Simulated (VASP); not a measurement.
A run of VASP 6.6.1 is set up as follows.

Contents of INCAR:

```
SYSTEM = Pt
PREC     = Accurate       ! precision mode
ENCUT    = 520            ! plane-wave cutoff, eV
EDIFF    = 1E-6           ! SCF threshold, eV
ISMEAR   = -1             ! smearing method
SIGMA    = 0.05           ! smearing width, eV
LREAL    = .False.        ! projectors in reciprocal space
LASPH    = .True.         ! aspherical terms in the spheres
NELM     = 150            ! most SCF steps
ALGO     = Normal         ! electronic algorithm
ISIF     = 2              ! what is computed and relaxed
LWAVE    = .False.        ! write WAVECAR
LCHARG   = .True.         ! write CHGCAR
MAGMOM   = 0 0 1          ! initial moments
LORBIT   = 11             ! projections on sites
LSORBIT  = .True.         ! spin-orbit coupling
GGA_COMPAT= .False.      
LORBMOM  = .True.       
LMAXMIX  = 4              ! l up to which the mixer works
GGA      = B5             ! functional
ALDAX    = 1.0          
AGGAX    = 1.0          
AGGAC    = 1.0          
ALDAC    = 0.0          
LVHAR    = .True.       
NBANDS   = 21             ! bands
```

Contents of KPOINTS:

```
Automatic mesh
0
Gamma
  13 13 13
  0 0 0
```

File POSCAR:

```
Pt
1.0
    0.0000000000      2.0255415881      2.0255415881
    2.0255415881      0.0000000000      2.0255415881
    2.0255415881      2.0255415881      0.0000000000
Pt
1
Direct
    0.0000000000      0.0000000000      0.0000000000
```

Potentials or basis: VASP PAW PBE potentials, release 64 (Pt).

Run with:

```bash
$ cat potpaw_PBE.64/Pt/POTCAR > POTCAR
$ mpirun -np 1 vasp_ncl > vasp.out
```

Question: Estimate the net moment.

Answer: 0.01 μB per cell.

Question: What does it give for the pressure?

Answer: 2.0 GPa.

Moments on the atoms (μB; x, y, z):
```
Pt  0.00 0.00 0.01
```

Caveat: the PAW data sets were made with another functional, which shifts forces and pressure a little.

Timing: the BLYP single point with spin-orbit coupling behind this took 3.2 min on one MPI rank of Intel Xeon Platinum 8275CL (Skylake/Cascade Lake). The host was shared, so the time is rough.
